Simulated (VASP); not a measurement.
Set up this calculation in VASP 6.6.1, as the native input.

```
Task                   : single point
Functional             : PBE
Potentials or basis    : VASP PAW PBE potentials, release 64 (Si, C)
Cutoff                 : 600 eV
k mesh                 : 8 × 8 × 8
Occupations            : fermi-dirac, width 0.02 eV
Spin                   : no spin polarisation
Dipole correction      : no
Further INCAR settings : ALGO = Normal; EDIFF = 1e-06; NBANDS = 11
```

The structure of SiC lies in POSCAR:

```
SiC
1.0
    0.0000000000      2.1831402190      2.1831402190
    2.1831402190      0.0000000000      2.1831402190
    2.1831402190      2.1831402190      0.0000000000
Si C
1 1
Direct
    0.0000000000      0.0000000000      0.0000000000
    0.2500000000      0.2500000000      0.2500000000
```

The input as run:

INCAR

```
PREC     = Accurate       # precision mode
ENCUT    = 600            # plane-wave cutoff, eV
EDIFF    = 1E-6           # SCF threshold, eV
ISMEAR   = -1             # smearing method
SIGMA    = 0.02           # smearing width, eV
LREAL    = F              # projectors in reciprocal space
LASPH    = T              # aspherical terms in the spheres
NELM     = 120            # most SCF steps
ALGO     = Normal         # electronic algorithm
ISIF     = 2              # what is computed and relaxed
LWAVE    = F              # write WAVECAR
LCHARG   = T              # write CHGCAR
GGA      = PE             # functional
LELF     = T              # ELF
LVHAR    = T            
NBANDS   = 11             # bands
GGA_COMPAT= F
```

KPOINTS

```
regular mesh
0
Gamma
  8 8 8
```

Potentials or basis: VASP PAW PBE potentials, release 64 (Si, C).

The run is started by

```console
$ cat potpaw_PBE.64/Si/POTCAR potpaw_PBE.64/C/POTCAR > POTCAR
$ mpirun -np 1 vasp_std > vasp.out
```

It gave:

```yaml
Pressure: 1.8 GPa
Band_gap_on_the_k_mesh: 1.36 eV (least direct gap 4.54 eV)
```

It took 6 s on 1 thread of Intel Xeon 8481C, on a shared host, peak memory 0.15 GiB.
